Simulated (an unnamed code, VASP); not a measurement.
**One calculation of SiO2, two programs**

The input INCAR:

```
SYSTEM = SiO2
ALGO = Normal
EDIFF = 1E-6
ENCUT = 520
ISIF = 2
ISMEAR = 0
LASPH = .TRUE.
LCHARG = .FALSE.
LREAL = .FALSE.
LWAVE = .FALSE.
NBANDS = 25
NELM = 100
PREC = Accurate
SIGMA = 0.05
```

File KPOINTS:

```
k-points
0
G
  6 6 10
  0 0 0
```

The input POSCAR:

```
SiO2
1.0
    4.1403435376      0.0000000000      0.0000000000
    0.0000000000      4.1403435376      0.0000000000
    0.0000000000      0.0000000000      2.8518686287
Si O
2 4
Direct
    0.5000000000      0.5000000000      0.5000000000
    0.0000000000      0.0000000000      0.0000000000
    0.6944252994      0.6944252994      0.0000000000
    0.1944252994      0.8055747006      0.5000000000
    0.3055747006      0.3055747006      0.0000000000
    0.8055747006      0.1944252994      0.5000000000
```

Input for the unnamed code:

```yaml
crystal:
  lattice:
    - [4.1403435376, 0.0, 0.0]
    - [0.0, 4.1403435376, 0.0]
    - [0.0, 0.0, 2.8518686287]
  atoms:
    - { symbol: Si, position: [0.5, 0.5, 0.5] }
    - { symbol: Si, position: [0.0, 0.0, 0.0] }
    - { symbol: O, position: [0.6944252994, 0.6944252994, 0.0] }
    - { symbol: O, position: [0.1944252994, 0.8055747006, 0.5] }
    - { symbol: O, position: [0.3055747006, 0.3055747006, 0.0] }
    - { symbol: O, position: [0.8055747006, 0.1944252994, 0.5] }
basis:
  ecutwfc: 520.0
kpoints:
  mp_grid: { grid: [6, 6, 10] }
hamiltonian:
  xc: lda
  pseudopotentials: { kind: paw, paw: { folder: soft_1 } }
scf:
  occupations: { method: gaussian, width: 0.05 }
output:
  forces: true
  stress: true
  eigenvalues: true
```

Alike in both runs: task single point; functional LDA; k mesh 6 × 6 × 10; occupations gaussian, width 0.05 eV; no spin polarisation.

|  | VASP | unnamed code |
| --- | --- | --- |
| version | VASP 6.6.1 | unnamed code |
| potentials or method | VASP PAW LDA potentials, release 64 (Si, O), cutoff 520 eV | scalar-relativistic, plane waves, PAW |
| valence electrons in the cell | 32 | 32 |

VASP gave:

- gap on the k mesh at the Fermi level (eV): 4.44
- least direct gap on the mesh (eV): 4.44
- pressure (GPa): -19.3
- traceless stress, the component that is largest in VASP (GPa): -20.42
- rms of the force components (eV/Å): 0.080

**Question.** What did the unnamed code give for the same quantities?

**Answer.** gap on the k mesh at the Fermi level (eV): 4.44; least direct gap on the mesh (eV): 4.44; pressure (GPa): -20.2; traceless stress, the component that is largest in VASP (GPa): -20.69; rms of the force components (eV/Å): 0.078.

LDA's correlation is that of Perdew and Zunger in VASP and of Perdew and Wang (1992) in the unnamed code. Atom by atom the forces differ by 0.002 eV/Å (rms over components).

How long it took:

- unnamed code: 4.9 s of wall time on 2 threads of an Arm Neoverse N1, started by `dft run input.yaml --threads 2 --pin off --max-ram 4096MiB --backend cpu --events-out ev --progress --plain --runs-dir out`.

Each time is that of a single run on a shared host, so it is rough. A time includes anything else that the run computed. The unnamed code was a development build.
